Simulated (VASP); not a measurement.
Here is a VASP 6.6.1 calculation.

INCAR

```
SYSTEM = Ta
PREC = Accurate
ENCUT = 500
EDIFF = 1E-6
ISMEAR = 0
SIGMA = 0.05
LREAL = .FALSE.
LASPH = .TRUE.
NELM = 120
ALGO = Normal
ISIF = 2
LWAVE = .FALSE.
LCHARG = .TRUE.
GGA = PE
LELF = .TRUE.
LVHAR = .TRUE.
NBANDS = 12
GGA_COMPAT = .FALSE.
```

The input KPOINTS:

```
regular mesh
0
G
  18 18 18
  0 0 0
```

The input POSCAR:

```
Ta
1.0
    0.0000000000      2.1200926226      2.1200926226
    2.1200926226      0.0000000000      2.1200926226
    2.1200926226      2.1200926226      0.0000000000
Ta
1
Direct
    0.0000000000      0.0000000000      0.0000000000
```

Potentials or basis: VASP PAW PBE potentials, release 64 (Ta_pv).

Command:

```bash
$ cat potpaw_PBE.64/Ta_pv/POTCAR > POTCAR
$ mpirun -np 1 vasp_std > vasp.out
```

Q: Predict the pressure.

A: -2.2 GPa.

Q: What does it give for the band gap on the k mesh?

A: Zero (an odd number of electrons rules out a gap without spin polarisation).

Caveat: spin-orbit coupling is left out, which moves the levels of the heavy elements.

Time and hardware: the PBE single point behind this took 20 s of wall time on one MPI rank of Intel Xeon 8481C. The host was shared with other jobs.
